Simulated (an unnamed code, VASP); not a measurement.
GaP: VASP beside the unnamed code

File INCAR:

```
PREC = Accurate
ENCUT = 400
EDIFF = 1E-6
ISMEAR = 0
SIGMA = 0.05
LREAL = False
LASPH = True
NELM = 120
ALGO = Normal
ISIF = 2
LWAVE = False
LCHARG = False
LDIPOL = True
IDIPOL = 3
DIPOL = 0.5 0.5 0.367
GGA = PE
IVDW = 12
NBANDS = 26
GGA_COMPAT = False
NELMDL = -8
```

The input KPOINTS:

```
regular mesh
0
Gamma
  9 9 1
```

POSCAR

```
GaP
1.0
    3.8812078748      0.0000000000      0.0000000000
   -1.9406039374      3.3612246170      0.0000000000
    0.0000000000      0.0000000000     18.2936109799
Ga P
2 2
Direct
    0.3333333333      0.6666666667      0.2676784532
    0.6666666667      0.3333333333      0.4877993191
    0.6666666667      0.3333333333      0.2459875202
    0.3333333333      0.6666666667      0.4661083861
```

Input for the unnamed code:

```yaml
crystal:
  lattice:
    - [3.8812078748, 0.0, 0.0]
    - [-1.9406039374, 3.361224617, 0.0]
    - [0.0, 0.0, 18.2936109799]
  atoms:
    - { symbol: Ga, position: [0.3333333333, 0.6666666667, 0.2676784532] }
    - { symbol: P, position: [0.6666666667, 0.3333333333, 0.2459875202] }
    - { symbol: Ga, position: [0.6666666667, 0.3333333333, 0.4877993191] }
    - { symbol: P, position: [0.3333333333, 0.6666666667, 0.4661083861] }
basis:
  ecutwfc: 420
kpoints:
  mp_grid: { grid: [9, 9, 1] }
hamiltonian:
  xc: pbe
  pseudopotentials: { kind: paw, paw: { folder: soft_1 } }
  dispersion: d3bj
scf:
  occupations: { method: gaussian, width: 0.05 }
output:
  forces: true
  eigenvalues: true
efield:
  axis: 3
  dipole_correction: true
  ramp_width: 0.04
```

Alike in both runs: task single point; functional PBE; dispersion D3(BJ); k mesh 9 × 9 × 1; occupations gaussian, width 0.05 eV; no spin polarisation.

```csv
,VASP,unnamed code
version,VASP 6.6.1,unnamed code
potentials or method,"VASP PAW PBE potentials, release 64 (Ga_d, P), cutoff 400 eV","scalar-relativistic, plane waves, PAW"
valence electrons in the cell,36,36
```

|  | VASP | unnamed code | unnamed code less VASP |
| --- | --- | --- | --- |
| gap on the k mesh at the Fermi level (eV) | 0.85 | 0.84 | -0.013 |
| least direct gap on the mesh (eV) | 1.17 | 1.16 | -0.003 |
| rms of the force components (eV/Å) | 0.060 | 0.059 | -0.0007 |

Time and hardware:

|  | VASP | unnamed code |
| --- | --- | --- |
| wall time | not given | 7 s |
| run on | 1 core | 1 thread |
| processor | Intel Xeon 8259CL | AMD EPYC 7R43 (Zen 3) |
| launch command | `mpirun -np 1 vasp_std > vasp.out` | `dft run input.yaml --threads 1 --pin off --max-ram 3072MiB --backend cpu --events-out ev --progress --plain --runs-dir out` |

Each run was timed once on a shared host, so it is rough. A time includes anything else that the run computed. The unnamed code was a development build.
